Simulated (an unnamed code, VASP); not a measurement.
Two plane-wave programs on C

```
CELL_PARAMETERS angstrom
2.48962 0.00000 0.00000
-1.24481 2.15608 0.00000
0.00000 0.00000 8.21427
ATOMIC_POSITIONS crystal
C 0.95905 0.98678 0.09294
C 0.04095 0.01322 0.59294
C 0.04095 0.01322 0.40706
C 0.95905 0.98678 0.90706
C 0.29940 0.65571 0.15554
C 0.70060 0.34429 0.65554
C 0.36726 0.67762 0.34446
C 0.63274 0.32238 0.84446
```

Change from the starting cell: mode 4 frozen in at -0.086 Å and mode 5 at -0.029 Å (largest displacements).

Alike in both runs: task single point; functional LDA; k mesh 12 × 12 × 4; occupations gaussian, width 0.05 eV; no spin polarisation.

|  | VASP | unnamed code |
| --- | --- | --- |
| version | VASP 6.6.1 | unnamed code |
| potentials or method | VASP PAW LDA potentials, release 64 (C) | scalar-relativistic, plane waves, PAW |
| plane-wave cutoff (eV) | 520 | 520 |
| valence electrons in the cell | 32 | 32 |

```csv
,VASP,unnamed code,unnamed code less VASP
gap on the k mesh at the Fermi level (eV),4.57,4.58,+0.012
least direct gap on the mesh (eV),5.35,5.35,+0.002
pressure (GPa),1.7,0.0,-1.71
"traceless stress, the component that is largest in VASP (GPa)",-0.54,-0.56,-0.016
rms of the force components (eV/Å),0.328,0.329,+0.0009
```

The unnamed code warns that its potentials were made for another functional, while VASP's fit it. LDA's correlation is that of Perdew and Zunger in VASP and of Perdew and Wang (1992) in the unnamed code. Atom by atom the forces differ by 0.005 eV/Å (rms over components).

Run times:

|  | VASP | unnamed code |
| --- | --- | --- |
| wall time | not given | 31 s |
| run on | 1 core | 2 threads |
| processor | Intel Xeon 6975P-C (Granite Rapids) | Arm Neoverse N1 |
| launch command | `mpirun -np 1 vasp_std > vasp.out` | `dft run input.yaml --threads 2 --pin off --max-ram 4096MiB --backend cpu --events-out ev --progress --plain --runs-dir out` |

Each time is that of a single run on a host shared with other jobs, which can slow it. A time includes anything else that the run computed. The unnamed code was a development build. These times show the scale of the cost.
